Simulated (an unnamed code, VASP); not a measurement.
## HfB2 in VASP and in the unnamed code

POSCAR

```
HfB2
1.0
    3.1359334808      0.0000000000      0.0000000000
   -1.5679667404      2.7157980589      0.0000000000
    0.0000000000      0.0000000000      3.4811284073
Hf B
1 2
Direct
    0.0000000000      0.0000000000      0.0000000000
    0.3333333333      0.6666666667      0.5000000000
    0.6666666667      0.3333333333      0.5000000000
```

Contents of INCAR.step1:

```
ALGO     = Normal         # electronic algorithm
EDIFF    = 1E-4           # SCF threshold, eV
ENCUT    = 600            # plane-wave cutoff, eV
GGA      = PE             # functional
ISMEAR   = -1             # smearing method
LASPH    = T              # aspherical terms in the spheres
LCHARG   = F              # write CHGCAR
LREAL    = F              # projectors in reciprocal space
LWAVE    = T              # write WAVECAR
NELM     = 80             # most SCF steps
PREC     = Accurate       # precision mode
SIGMA    = 0.15           # smearing width, eV
```

INCAR.step2

```
ALGO     = Normal         # electronic algorithm
EDIFF    = 1E-7           # SCF threshold, eV
EDIFFG   = -0.001         # ionic threshold
ENCUT    = 600            # plane-wave cutoff, eV
IBRION   = 2              # ionic algorithm
ISIF     = 3              # what is computed and relaxed
ISMEAR   = -1             # smearing method
ISTART   = 1            
LASPH    = T              # aspherical terms in the spheres
LCHARG   = F              # write CHGCAR
LMIXTAU  = T            
LREAL    = F              # projectors in reciprocal space
LWAVE    = F              # write WAVECAR
METAGGA  = R2SCAN         # meta-GGA
NELM     = 80             # most SCF steps
NSW      = 80             # ionic steps
PREC     = Accurate       # precision mode
SIGMA    = 0.15           # smearing width, eV
```

The input KPOINTS:

```
k-points
0
Gamma
  15 15 12
```

Input for the unnamed code:

```yaml
crystal:
  lattice:
    - [3.1359334808, 0.0, 0.0]
    - [-1.5679667404, 2.7157980589, 0.0]
    - [0.0, 0.0, 3.4811284073]
  atoms:
    - { symbol: Hf, position: [0.0, 0.0, 0.0] }
    - { symbol: B, position: [0.3333333333, 0.6666666667, 0.5] }
    - { symbol: B, position: [0.6666666667, 0.3333333333, 0.5] }
basis:
  ecutwfc: 500
kpoints:
  mp_grid: { grid: [15, 15, 12] }
hamiltonian:
  xc: r2scan
  pseudopotentials: { kind: paw, paw: { folder: soft_1 } }
scf:
  occupations: { method: fermi_dirac, width: 0.15 }
output:
  forces: true
  stress: true
  eigenvalues: true
relax:
  adjacent_minimum: "off"
  f_tol: 0.001
  max_steps: 60
  cell: { stress_tol: 0.01 }
```

Alike in both runs: task relaxation of cell and atoms; functional r2SCAN; k mesh 15 × 15 × 12; occupations fermi-dirac, width 0.15 eV; no spin polarisation.

|  | VASP | unnamed code |
| --- | --- | --- |
| version | VASP 6.6.1 | unnamed code |
| potentials or method | VASP PAW PBE potentials, release 64 (Hf_pv, B) | scalar-relativistic, plane waves, PAW |
| plane-wave cutoff (eV) | 600 | 500 |
| valence electrons in the cell | 16 | 32 |

VASP gave:

| Property | Result |
| --- | --- |
| gap on the k mesh at the Fermi level, each at its own relaxed structure (eV) | none |
| relaxed volume (Å³/atom) | 9.86 |
| relaxed length of the cell vector where the two differ most in proportion (Å) | 3.134 |

Estimate the unnamed code's values.

gap on the k mesh at the Fermi level, each at its own relaxed structure (eV): none; relaxed volume (Å³/atom): 9.88; relaxed length of the cell vector where the two differ most in proportion (Å): 3.137.

VASP's potentials were made for PBE, not for r2SCAN. A gap of «none» marks a metal or a gap that the smearing closes. VASP's potentials hold 16 valence electrons a cell and the unnamed code's 32, so a difference there can come from the potentials and not from the codes.

Spin-orbit coupling is off throughout.

How long it took:

- unnamed code: 14 s of wall time on 4 threads of an Intel Xeon Platinum 8259CL (Skylake/Cascade Lake), started by `dft run input.yaml --threads 4 --pin off --max-ram 10240MiB --backend cpu --events-out ev --progress --plain --runs-dir out`.

Each time is that of a single run on a shared host, so it is rough. The unnamed code's time covers its whole relaxation, of 4 steps. The unnamed code was a development build.
